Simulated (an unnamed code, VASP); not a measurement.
**FeAu in VASP and in the unnamed code**

File INCAR:

```
  ALGO = Normal
  EDIFF = 1E-7
  EDIFFG = -0.01
  ENCUT = 600
  GGA = PS
  GGA_COMPAT = F
  IBRION = 2
  ISIF = 3
  ISMEAR = -1
  ISPIN = 2
  LASPH = T
  LCHARG = F
  LMAXMIX = 4
  LORBIT = 11
  LREAL = F
  LWAVE = F
  MAGMOM = 0 3
  NELM = 200
  NELMIN = 4
  NSW = 60
  PREC = Accurate
  SIGMA = 0.05
```

Contents of KPOINTS:

```
k-points
0
Gamma
  11 11 11
```

POSCAR

```
FeAu
1.0
    1.4117478522      0.8150730025      4.4694532999
   -1.4117478522      0.8150730025      4.4694532999
    0.0000000000     -1.6301460050      4.4694532999
Au Fe
1 1
Direct
    0.0000000000      0.0000000000      0.0000000000
    0.5000000000      0.5000000000      0.5000000000
```

input.yaml

```yaml
crystal:
  lattice:
    - [1.4117478522, 0.8150730025, 4.4694532999]
    - [-1.4117478522, 0.8150730025, 4.4694532999]
    - [0.0, -1.630146005, 4.4694532999]
  atoms:
    - { symbol: Au, position: [0.0, 0.0, 0.0] }
    - { symbol: Fe, position: [0.5, 0.5, 0.5], spin: 3.0 }
hamiltonian:
  xc: pbesol
  pseudopotentials: { kind: paw }
magnetization:
  spin_polarized: true
kpoints:
  mp_grid: { grid: [11, 11, 11] }
scf:
  occupations: { method: fermi_dirac, width: 0.05 }
output:
  forces: true
  stress: true
  eigenvalues: true
relax:
  f_tol: 0.01
  max_steps: 40
  cell: { stress_tol: 0.05 }
```

Alike in both runs: task relaxation of cell and atoms; functional PBEsol; k mesh 11 × 11 × 11; occupations fermi-dirac, width 0.05 eV; collinear spin.

|  | VASP | unnamed code |
| --- | --- | --- |
| version | VASP 6.6.1 | unnamed code |
| potentials or method | VASP PAW PBE potentials, release 64 (Au, Fe) | unnamed-code PAW |
| plane-wave cutoff (eV) | 600 | 420 |
| valence electrons in the cell | 19 | 35 |

The unnamed code gave:

```
gap on the k mesh at the Fermi level, each at its own relaxed structure (eV)  : none
net moment per atom (μB)                                                      : 1.43
size of the moment on the site where the two differ most (μB)                 : 2.84
relaxed volume (Å³/atom)                                                      : 14.56
relaxed length of the cell vector where the two differ most in proportion (Å) : 4.684
```

Task: What did VASP give for the same quantities?

Result: gap on the k mesh at the Fermi level, each at its own relaxed structure (eV): none; net moment per atom (μB): 1.42; size of the moment on the site where the two differ most (μB): 2.80; relaxed volume (Å³/atom): 14.54; relaxed length of the cell vector where the two differ most in proportion (Å): 4.682.

VASP's potentials were made for PBE, not for PBEsol. Site moments also hang on the region over which each program counts them. A gap of «none» marks a metal or a gap that the smearing closes. VASP's potentials hold 19 valence electrons a cell and the unnamed code's 35, so a difference there can come from the potentials and not from the codes.

Spin-orbit coupling is off throughout. Noted on the unnamed code's run: the plane-wave basis is chosen anew once the cell has moved, so the energies of steps on either side of that aren't comparable.

Run times:

|  | VASP | unnamed code |
| --- | --- | --- |
| wall time | not given | 41 s |
| run on | 1 core | 2 threads |
| processor | Intel Xeon Platinum 8259CL (Skylake/Cascade Lake) | Arm Neoverse V2 |
| launch command | `mpirun -np 1 vasp_std > vasp.out` | `dft run input.yaml --threads 2 --pin off --max-ram 5632MiB --backend cpu --events-out ev --progress --plain --runs-dir out` |

Each run was timed once on a shared host, so it is rough. The unnamed code's time covers its whole relaxation, of 6 steps. The unnamed code was a development build.
